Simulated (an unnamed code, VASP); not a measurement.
# One calculation of As, two programs

Contents of POSCAR:

```
As
1.0
    1.8807968987      1.0858785957      3.5140619945
   -1.8807968987      1.0858785957      3.5140619945
    0.0000000000     -2.1717571915      3.5140619945
As
2
Direct
    0.2260000000      0.2260000000      0.2260000000
    0.7740000000      0.7740000000      0.7740000000
```

The input INCAR.step1:

```
SYSTEM = As
ALGO     = Normal         ! electronic algorithm
EDIFF    = 1E-5           ! SCF threshold, eV
ENCUT    = 520            ! plane-wave cutoff, eV
GGA      = PE             ! functional
ISIF     = 2              ! what is computed and relaxed
ISMEAR   = -1             ! smearing method
LASPH    = .TRUE.         ! aspherical terms in the spheres
LREAL    = .FALSE.        ! projectors in reciprocal space
LWAVE    = .TRUE.         ! write WAVECAR
NBANDS   = 12             ! bands
NELM     = 100            ! most SCF steps
PREC     = Accurate       ! precision mode
SIGMA    = 0.05           ! smearing width, eV
```

Contents of INCAR.step2:

```
SYSTEM = As
AEXX     = 0.25           ! exact-exchange fraction
ALGO     = Normal         ! electronic algorithm
EDIFF    = 1E-6           ! SCF threshold, eV
ENCUT    = 520            ! plane-wave cutoff, eV
GGA      = PE             ! functional
HFSCREEN = 0.3            ! screening, 1/A
ISIF     = 2              ! what is computed and relaxed
ISMEAR   = -1             ! smearing method
ISTART   = 1            
LASPH    = .TRUE.         ! aspherical terms in the spheres
LCHARG   = .TRUE.         ! write CHGCAR
LELF     = .TRUE.         ! ELF
LHFCALC  = .TRUE.         ! exact exchange
LREAL    = .FALSE.        ! projectors in reciprocal space
LVHAR    = .TRUE.       
LWAVE    = .FALSE.        ! write WAVECAR
NBANDS   = 12             ! bands
NELM     = 100            ! most SCF steps
PREC     = Accurate       ! precision mode
PRECFOCK = Normal       
SIGMA    = 0.05           ! smearing width, eV
```

The input KPOINTS:

```
k-points
0
G
  5 5 5
  0 0 0
```

Contents of input:

```
crystal:
  lattice:
    - [1.8807968987, 1.0858785957, 3.5140619945]
    - [-1.8807968987, 1.0858785957, 3.5140619945]
    - [0.0, -2.1717571915, 3.5140619945]
  atoms:
    - { symbol: As, position: [0.226, 0.226, 0.226] }
    - { symbol: As, position: [0.774, 0.774, 0.774] }
hamiltonian:
  xc: { exchange: pbe, correlation: pbe, exx: { coeff: 0.25, omega: 0.3 } }
  pseudopotentials: { kind: paw }
kpoints:
  mp_grid: { grid: [5, 5, 5] }
  band_path:
    path:
      - [[0.0, 0.0, 0.0], [0.5, 0.0, 0.0], [0.5, 0.2303245873, -0.2303245873]]
      - [[0.7696754127, 0.5, 0.2303245873], [0.5, 0.5, 0.5], [0.0, 0.0, 0.0], [0.3651622936, 0.0, -0.3651622936]]
      - [[0.6348377064, 0.3651622936, 0.0], [0.5, 0.5, 0.0], [0.6348377064, 0.6348377064, 0.2303245873], [0.5, 0.5, 0.5]]
      - [[0.5, 0.0, 0.0], [0.7696754127, 0.3651622936, 0.3651622936]]
    npoints: 4
scf:
  occupations: { method: fermi_dirac, width: 0.05 }
  n_extra_bands: 6
output:
  forces: true
  stress: true
  eigenvalues: true
  fatbands: false
```

Alike in both runs: functional PBE-based screened hybrid with a share of 0.25 of exact exchange and HFSCREEN = 0.3; k mesh 5 × 5 × 5; occupations fermi-dirac, width 0.05 eV; no spin polarisation.

```csv
,VASP,unnamed code
version,VASP 6.6.1,unnamed code
potentials or method,"VASP PAW PBE potentials, release 64 (As)",unnamed-code PAW
plane-wave cutoff (eV),520,420
valence electrons in the cell,10,30
task,single point,band structure
```

VASP gave:

* pressure (GPa): 0.6
* traceless stress, the component that is largest in VASP (GPa): -0.75
* rms of the force components (eV/Å): 0.000

Question: Which values does the unnamed code return?

Answer: Pressure (GPa): 0.9; traceless stress, the component that is largest in VASP (GPa): -0.83; rms of the force components (eV/Å): 0.004.

VASP's potentials were made for PBE, not for PBE-based screened hybrid. Atom by atom the forces differ by 0.004 eV/Å (rms over components). VASP's potentials hold 10 valence electrons a cell and the unnamed code's 30, so a difference there can come from the potentials and not from the codes.

Run times:

|  | VASP | unnamed code |
| --- | --- | --- |
| wall time | not given | 33 s |
| run on | 1 core | 2 threads |
| processor | Intel Xeon Platinum 8259CL (Skylake/Cascade Lake) | AMD EPYC 7R13 (Zen 3) |
| GPUs | none | 1 NVIDIA H100 GPU |
| launch command | `mpirun -np 1 vasp_std > vasp.out` | not recorded |

Each run was timed once on a shared host, so it is rough. A run may also have computed things that aren't shown. The unnamed code was a development build.
